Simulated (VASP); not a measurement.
# W2AuN3 (R-3m) in VASP: a series of runs

W2AuN3 is run at these levels: PBE; tasks: single point.

All numbers are computed with VASP 6.6.1; they aren't measurements. Logs are shortened: lines on timing, memory, paths and dates and some standing lists are left out, and cuts for length are marked.

## 1. The cell of the first run

Symmetry: R-3m, No. 166, trigonal system. Conventional cell: a = 6.130 Å, b = 6.130 Å, c = 9.628 Å, α = 90.00°, β = 90.00°, γ = 120.00°. W (site symmetry 3m) has 3 N at 1.85 Å within 2.5 Å. Au (site symmetry -3m) has 8 W at 2.66 to 3.58 Å and 12 N at 3.07 to 3.66 Å within 3.7 Å. Within 2.5 Å of N (site symmetry 2/m) lie 2 W at 1.85 Å.

The cell was generated, and may not be a known phase.

## 2. Single point, PBE

The input, INCAR:

```
SYSTEM = W2AuN3
  PREC = Accurate
  ENCUT = 700
  EDIFF = 1E-6
  ISMEAR = 0
  SIGMA = 0.15
  LREAL = .False.
  LASPH = .True.
  NELM = 120
  ALGO = Normal
  ISIF = 2
  LWAVE = .False.
  LCHARG = .False.
  GGA = PE
  NBANDS = 40
  GGA_COMPAT = .False.
```

The input, KPOINTS:

```
regular mesh
0
Gamma
  3 3 3
  0 0 0
```

The input, POSCAR:

```
W2AuN3
1.0
    3.0651294228      1.7696532974      3.2094182159
   -3.0651294228      1.7696532974      3.2094182159
    0.0000000000     -3.5393065947      3.2094182159
W Au N
2 1 3
Direct
    0.7762484765      0.7762484765      0.7762484765
    0.2237515235      0.2237515235      0.2237515235
    0.5000000000      0.5000000000      0.5000000000
    0.0000000000      0.0000000000      0.5000000000
    0.5000000000      0.0000000000      0.0000000000
    0.0000000000      0.5000000000      0.0000000000
```

Potentials or basis: VASP PAW PBE potentials, release 64 (W_sv, Au_sv_GW, N).

Started as:

```sh
cat potpaw_PBE.64/W_sv/POTCAR potpaw_PBE.64/Au_sv_GW/POTCAR potpaw_PBE.64/N/POTCAR > POTCAR
mpirun -np 1 vasp_std > vasp.out
```

OUTCAR:

```text
SYSTEM = W2AuN3
   PREC = Accurate
   ENCUT = 700
   EDIFF = 1E-6
   ISMEAR = 0
   LREAL = .False.
   LASPH = .True.
   NELM = 120
   ISIF = 2
   GGA = PE

 ion  position               nearest neighbor table
   1  0.776  0.776  0.776-   5 1.85   6 1.85   4 1.85   3 2.66
   2  0.224  0.224  0.224-   5 1.85   6 1.85   4 1.85   3 2.66
   3  0.500  0.500  0.500-   1 2.66   2 2.66
   4  0.000  0.000  0.500-   1 1.85   2 1.85
   5  0.500  0.000  0.000-   1 1.85   2 1.85
   6  0.000  0.500  0.000-   1 1.85   2 1.85

  LATTYP: Found a trigonal (rhomboedric) cell.
 ALAT       =     4.7777668901
 COS(alpha) =     0.1768523991

  Lattice vectors:

 A1 = (   3.0651294228,   1.7696532974,   3.2094182159)
 A2 = (  -3.0651294228,   1.7696532974,   3.2094182159)
 A3 = (   0.0000000000,  -3.5393065947,   3.2094182159)

Analysis of symmetry for initial positions (statically):
=====================================================================
 Subroutine PRICEL returns:
 Original cell was already a primitive cell.

 Routine SETGRP: Setting up the symmetry group for a
 trigonal (rhombohedral) supercell.

 Subroutine GETGRP returns: Found 12 space group operations
 (whereof 12 operations were pure point group operations)
 out of a pool of 12 trial point group operations.

The static configuration has the point symmetry D_3d.

Analysis of symmetry for dynamics (positions and initial velocities):
=====================================================================
 Subroutine PRICEL returns:
 Original cell was already a primitive cell.

 Routine SETGRP: Setting up the symmetry group for a
 trigonal (rhombohedral) supercell.

 Subroutine GETGRP returns: Found 12 space group operations
 (whereof 12 operations were pure point group operations)
 out of a pool of 12 trial point group operations.

The dynamic configuration has the point symmetry D_3d.

 Subroutine INISYM returns: Found 12 space group operations
 (whereof 12 operations are pure point group operations),
 and found     1 'primitive' translations

----------------------------------------------------------------------------------------

                                     Primitive cell

  volume of cell :     104.4515

  direct lattice vectors                    reciprocal lattice vectors
     3.065129423  1.769653297  3.209418216     0.163125249  0.094180406  0.103860984
    -3.065129423  1.769653297  3.209418216    -0.163125249  0.094180406  0.103860984
     0.000000000 -3.539306595  3.209418216     0.000000000 -0.188360813  0.103860984

  length of vectors
     4.777766890  4.777766890  4.777766890     0.215097419  0.215097419  0.215097419

  position of ions in fractional coordinates (direct lattice)
     0.776248477  0.776248477  0.776248477
     0.223751523  0.223751523  0.223751523
     0.500000000  0.500000000  0.500000000
     0.000000000  0.000000000  0.500000000
     0.500000000  0.000000000  0.000000000
     0.000000000  0.500000000  0.000000000

  ion indices of the primitive-cell ions
   primitive index   ion index
                 1           1
                 2           2
                 3           3
                 4           4
                 5           5
                 6           6

----------------------------------------------------------------------------------------

 KPOINTS: regular mesh

Automatic generation of k-mesh.
 Grid dimensions read from file:
 generate k-points for:    3    3    3

 Generating k-lattice:

  Cartesian coordinates                     Fractional coordinates (reciprocal lattice)
     0.054375083  0.031393469  0.034620328     0.333333333  0.000000000  0.000000000
    -0.054375083  0.031393469  0.034620328     0.000000000  0.333333333  0.000000000
     0.000000000 -0.062786938  0.034620328     0.000000000  0.000000000  0.333333333

  Length of vectors
     0.071699140  0.071699140  0.071699140

  Shift w.r.t. Gamma in fractional coordinates (k-lattice)
     0.000000000  0.000000000  0.000000000

 Subroutine IBZKPT returns following result:
 ===========================================

 Found      6 irreducible k-points:

 Following reciprocal coordinates:
            Coordinates               Weight
  0.000000  0.000000  0.000000      1.000000
  0.333333  0.000000  0.000000      6.000000
  0.333333  0.333333  0.000000      6.000000
 -0.333333  0.333333  0.000000      6.000000
  0.333333  0.333333  0.333333      2.000000
 -0.333333  0.333333  0.333333      6.000000
   k-points           NKPTS =      6   k-points in BZ     NKDIM =      6   number of bands    NBANDS=     40
   number of dos      NEDOS =    301   number of ions     NIONS =      6
   total plane-waves  NPLWV =  74088
   dimension x,y,z NGX =    42 NGY =   42 NGZ =   42
   dimension x,y,z NGXF=    84 NGYF=   84 NGZF=   84
   ions per type =               2   1   3
   NGX,Y,Z   is equivalent  to a cutoff of  14.61, 14.61, 14.61 a.u.
   NGXF,Y,Z  is equivalent  to a cutoff of  29.23, 29.23, 29.23 a.u.
 SYSTEM =  W2AuN3
   PREC   = accura    normal or accurate (medium, high low for compatibility)
   ISTART =      0    job   : 0-new  1-cont  2-samecut
   ICHARG =      2    charge: 1-file 2-atom 10-const
   ISPIN  =      1    spin polarized calculation?
   LNONCOLLINEAR =      F non collinear calculations
   LSORBIT =      F    spin-orbit coupling
   LASPH  =      T    aspherical Exc in radial PAW
   ENCUT  =  700.0 eV  51.45 Ry    7.17 a.u.  10.31 10.31 10.31*2*pi/ulx,y,z
   NELM   =    120;   NELMIN=  2; NELMDL= -5     # of ELM steps
   EDIFF  = 0.1E-05   stopping-criterion for ELM
   LREAL  =      F    real-space projection
   EDIFFG = 0.1E-04   stopping-criterion for IOM
   NSW    =      0    number of steps for IOM
   IBRION =     -1    ionic relax: 0-MD 1-quasi-New 2-CG
   NFREE  =      0    steps in history (QN), initial steepest desc. (CG)
   ISIF   =      2    stress and relaxation
   ISYM   =      2    0-nonsym 1-usesym 2-fastsym
   POTIM  = 0.5000    time-step for ionic-motion
   TEBEG  =    0.0;   TEEND  =   0.0 temperature during run
   PSTRESS=    0.0 pullay stress
   NELECT =      62.0000    total number of electrons
   NUPDOWN=      -1.0000    fix difference up-down
   EMIN   =  10.00;   EMAX   =-10.00  energy-range for DOS
   EFERMI =   0.00;   METHOD = LEGACY
   ISMEAR =     0;   SIGMA  =   0.15  broadening in eV -4-tet -1-fermi 0-gaus
   EFERMI_NEDOS =   21; number of points for ismear=-14 and -15
   IALGO  =     38    algorithm
   IMIX   =      4    mixing-type and parameters
     AMIX     =   0.40;   BMIX     =  1.00
     AMIX_MAG =   1.60;   BMIX_MAG =  1.00
  volume/ion in A,a.u.               =      17.41       117.48
  Fermi-wavevector in a.u.,A,eV,Ry     =   1.375838  2.599956 25.754868  1.892929
  Thomas-Fermi vector in A             =   2.501137
   LORBIT       =      0    0 simple, 1 ext, 2 COOP (PROOUT), +10 PAW based schemes
   GGA     = PE    functional components
   LHFCALC =     F    Hartree Fock is set to
   AEXX    =    0.0000 exact exchange contribution
   IVDW    =     0    specifies the selected vdW correction
   LEPSILON=     F    determine dielectric tensor
   LRPA    =     F    only Hartree local field effects (RPA)
 non-spin polarized calculation
 Gauss-broadening in eV      SIGMA  =   0.15
  energy-cutoff  :      700.00
  volume of cell :      104.45
 maximum number of plane-waves:      4401
 NGX is ok and might be reduce to    42

 number of electron      62.0000000 magnetization

 Free energy of the ion-electron system (eV)
  ---------------------------------------------------
  ext. energy  EPLUGINS =         0.00000000
  ---------------------------------------------------
  free energy    TOTEN  =       -51.71755453 eV

  energy without entropy =      -51.69926402  energy(sigma->0) =      -51.70840927

 E-fermi :   4.2025     XC(G=0): -10.4718

 val. band max:        3.9711580067   @ k =   0.3333   0.0000   0.0000
 cond. band min:       4.3263759088   @ k =   0.3333   0.3333   0.0000
 fundamental gap:      0.3552179020
 Fermi energy:         4.2024912290

 k-point     1 :       0.0000    0.0000    0.0000
  band No.  band energies     occupation
      1    -100.4372      2.00000
      2     -70.4621      2.00000
      3     -70.4606      2.00000
      4     -51.9941      2.00000
      5     -51.6057      2.00000
      6     -51.6057      2.00000
[... 32 lines left out ...]
     39      11.2606      0.00000
     40      11.8928      0.00000

 k-point     2 :       0.3333    0.0000    0.0000
  band No.  band energies     occupation
      1    -100.4372      2.00000
      2     -70.4618      2.00000
      3     -70.4609      2.00000
      4     -51.9941      2.00000
      5     -51.6057      2.00000
      6     -51.6057      2.00000
[... 32 lines left out ...]
     39      10.0140      0.00000
     40      10.2174      0.00000

 k-point     3 :       0.3333    0.3333    0.0000
  band No.  band energies     occupation
      1    -100.4372      2.00000
      2     -70.4618      2.00000
      3     -70.4609      2.00000
      4     -51.9941      2.00000
      5     -51.6058      2.00000
      6     -51.6057      2.00000
[... 32 lines left out ...]
     39       9.1457      0.00000
     40      10.7839      0.00000

 k-point     4 :      -0.3333    0.3333    0.0000
  band No.  band energies     occupation
      1    -100.4372      2.00000
      2     -70.4614      2.00000
      3     -70.4613      2.00000
      4     -51.9941      2.00000
      5     -51.6058      2.00000
      6     -51.6057      2.00000
[... 32 lines left out ...]
     39       9.2233      0.00000
     40       9.4195      0.00000

 k-point     5 :       0.3333    0.3333    0.3333
  band No.  band energies     occupation
      1    -100.4372      2.00000
      2     -70.4621      2.00000
      3     -70.4606      2.00000
      4     -51.9941      2.00000
      5     -51.6058      2.00000
      6     -51.6058      2.00000
[... 32 lines left out ...]
     39       9.6226      0.00000
     40      11.0324      0.00000

 k-point     6 :      -0.3333    0.3333    0.3333
  band No.  band energies     occupation
      1    -100.4372      2.00000
      2     -70.4617      2.00000
      3     -70.4610      2.00000
      4     -51.9941      2.00000
      5     -51.6058      2.00000
      6     -51.6058      2.00000
[... 32 lines left out ...]
     39       9.6383      0.00000
     40       9.7482      0.00000

------------------------ aborting loop because EDIFF is reached ----------------------------------------

  FORCE on cell =-STRESS in cart. coord.  units (eV):
  Direction    XX          YY          ZZ          XY          YZ          ZX
  --------------------------------------------------------------------------------------
  -------------------------------------------------------------------------------------
  Total        0.9264469      0.9264469      0.0519288      0.0000000      0.0000000      0.0000000
  in kB       14.2107353     14.2107353      0.7965334      0.0000000      0.0000000      0.0000000
  external PRESSURE =       9.7393347 kB  Pullay stress =       0.0000000 kB

 VOLUME and BASIS-vectors are now :
 -----------------------------------------------------------------------------
  energy-cutoff  :      700.00
  volume of cell :      104.45
      direct lattice vectors                 reciprocal lattice vectors
     3.065129423  1.769653297  3.209418216     0.163125249  0.094180406  0.103860984
    -3.065129423  1.769653297  3.209418216    -0.163125249  0.094180406  0.103860984
     0.000000000 -3.539306595  3.209418216     0.000000000 -0.188360813  0.103860984

 POSITION                                       TOTAL-FORCE (eV/Angst)
 -----------------------------------------------------------------------------------
      0.00000      0.00000      7.47392         0.000000     -0.000000     -0.182717
      0.00000      0.00000      2.15434         0.000000      0.000000      0.182717
      0.00000      0.00000      4.81413        -0.000000      0.000000      0.000000
      0.00000     -1.76965      1.60471         0.000000      0.000000      0.000000
      1.53256      0.88483      1.60471         0.000000     -0.000000      0.000000
     -1.53256      0.88483      1.60471         0.000000      0.000000      0.000000
 -----------------------------------------------------------------------------------
    total drift:                               -0.000000      0.000000     -0.000000

  FREE ENERGIE OF THE ION-ELECTRON SYSTEM (eV)
  ---------------------------------------------------
  free  energy   TOTEN  =       -51.7175545302 eV

  energy  without entropy=      -51.6992640173  energy(sigma->0) =      -51.70840927
```

It took 36 s on 1 thread of AMD EPYC 7R13 (Zen 3), shared host; peak memory 0.24 GiB.

What came out:

- Free energy: -51.7176 eV
- Pressure: 1.0 GPa
- Largest force: 0.183 eV/Å
- Band gap on the k mesh: zero (bands 31 and 32 overlap by 0.30 eV)

Forces on the atoms (eV/Å):
```
W    0.000  0.000 -0.183
W    0.000  0.000  0.183
Au   0.000  0.000  0.000
N    0.000  0.000  0.000
N    0.000  0.000  0.000
N    0.000  0.000  0.000
```

Levels at points of the mesh, in eV from the Fermi level:
```csv
k point,band 29,band 30,band 31,band 32,band 33,band 34
"(0.00, 0.00, 0.00)",-1.78,-1.25,0.42,0.42,1.05,1.38
```

Caveat: the k points lie up to 0.45 Å⁻¹ apart; spin-orbit coupling is left out, which moves the levels of the heavy elements.

(Part 1 of 2 ends here.)

The gap in the log of VASP goes by the Fermi energy; the results here count the filled bands.